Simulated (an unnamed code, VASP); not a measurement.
Two plane-wave programs on FeO

File INCAR:

```
SYSTEM = FeO
PREC     = Accurate       ! precision mode
ENCUT    = 520            ! plane-wave cutoff, eV
EDIFF    = 1E-7           ! SCF threshold, eV
ISMEAR   = 0              ! smearing method
SIGMA    = 0.05           ! smearing width, eV
LREAL    = .FALSE.        ! projectors in reciprocal space
LASPH    = .TRUE.         ! aspherical terms in the spheres
NELM     = 150            ! most SCF steps
ALGO     = Normal         ! electronic algorithm
ISIF     = 2              ! what is computed and relaxed
LWAVE    = .FALSE.        ! write WAVECAR
LCHARG   = .FALSE.        ! write CHGCAR
ISPIN    = 2              ! spin polarisation
MAGMOM   = 4 -4 0 0       ! initial moments
LORBIT   = 11             ! projections on sites
LMAXMIX  = 4              ! l up to which the mixer works
LDAU     = .TRUE.         ! DFT+U
LDAUTYPE = 2            
LDAUL    = 2 -1           ! shell
LDAUU    = 5 0            ! U, eV
LDAUJ    = 0 0          
LDAUPRINT= 1            
GGA      = PE             ! functional
NBANDS   = 26             ! bands
```

Contents of KPOINTS:

```
regular mesh
0
G
  10 10 5
  0 0 0
```

Contents of POSCAR:

```
FeO
1.0
    1.5176821106      0.8762341751      2.5157945753
   -1.5176821106      0.8762341751      2.5157945753
    0.0000000000     -3.5049367004      5.0315891506
Fe O
2 2
Direct
    0.0000000000      0.0000000000      0.0000000000
    0.0000000000      0.0000000000      0.5000000000
    0.5000000000      0.5000000000      0.2500000000
    0.5000000000      0.5000000000      0.7500000000
```

Input for the unnamed code:

```yaml
crystal:
  lattice:
    - [1.5176821106, 0.8762341751, 2.5157945753]
    - [-1.5176821106, 0.8762341751, 2.5157945753]
    - [0.0, -3.5049367004, 5.0315891506]
  atoms:
    - { symbol: Fe, position: [0.0, 0.0, 0.0], spin: 4.0 }
    - { symbol: O, position: [0.5, 0.5, 0.25] }
    - { symbol: Fe, position: [0.0, 0.0, 0.5], spin: -4.0 }
    - { symbol: O, position: [0.5, 0.5, 0.75] }
basis:
  ecutwfc: 420
  ecutrho_ratio: 4
kpoints:
  mp_grid: { grid: [10, 10, 5] }
hamiltonian:
  xc: pbe
  hubbard: { sites: [{ species: Fe, l: d, u_eff: 5.0 }] }
scf:
  occupations: { method: gaussian, width: 0.05 }
  lower_state_search: "off"
output:
  forces: true
  stress: true
  eigenvalues: true
  populations: true
  hubbard: { sites: [{ species: Fe, l: d }] }
  write_density: true
  write_potential: true
  elf: true
  volumetric_format: npy
magnetization:
  spin_polarized: true
checkpoint:
  read: start.run
  write: ck
  compress: false
  write_wavefunctions: false
  write_every: 100000
```

Alike in both runs: task single point; functional PBE; k mesh 10 × 10 × 5; occupations gaussian, width 0.05 eV; collinear spin; Hubbard terms Fe d U = 5.0 eV.

```csv
,VASP,unnamed code
version,VASP 6.6.1,unnamed code
potentials or method,"VASP PAW PBE potentials, release 64 (Fe, O)","scalar-relativistic, plane waves, PAW"
plane-wave cutoff (eV),520,420
valence electrons in the cell,28,44
```

The unnamed code gave:

```
gap on the k mesh at the Fermi level (eV)                     : 2.20
least direct gap on the mesh (eV)                             : 2.67
pressure (GPa)                                                : 11.8
rms of the force components (eV/Å)                            : 0.179
net moment per atom (μB)                                      : 0.00
size of the moment on the site where the two differ most (μB) : 3.44
```

**Question.** Which values does VASP return?

**Answer.** gap on the k mesh at the Fermi level (eV): 2.18; least direct gap on the mesh (eV): 2.59; pressure (GPa): 6.7; rms of the force components (eV/Å): 0.000; net moment per atom (μB): 0.00; size of the moment on the site where the two differ most (μB): 3.74.

Site moments also hang on the region over which each program counts them. The programs project onto different local orbitals, so the same U acts differently, and such runs can settle in different states. VASP's potentials hold 28 valence electrons a cell and the unnamed code's 44, so a difference there can come from the potentials and not from the codes. The unnamed code's warnings: stability check not made.

How long it took:

|  | unnamed code | VASP |
| --- | --- | --- |
| wall time | 10 s | not given |
| run on | 4 threads | 1 core |
| processor | Arm Neoverse V1 | Intel Xeon 6975P-C (Granite Rapids) |
| launch command | `dft run input.yaml --threads 4 --pin off --max-ram 9216MiB --backend cpu --events-out ev --progress --plain --runs-dir out` | `mpirun -np 1 vasp_std > vasp.out` |

Each run was timed once on a host shared with other jobs, which can slow it. A run may also have computed things that aren't shown. The unnamed code was a development build.
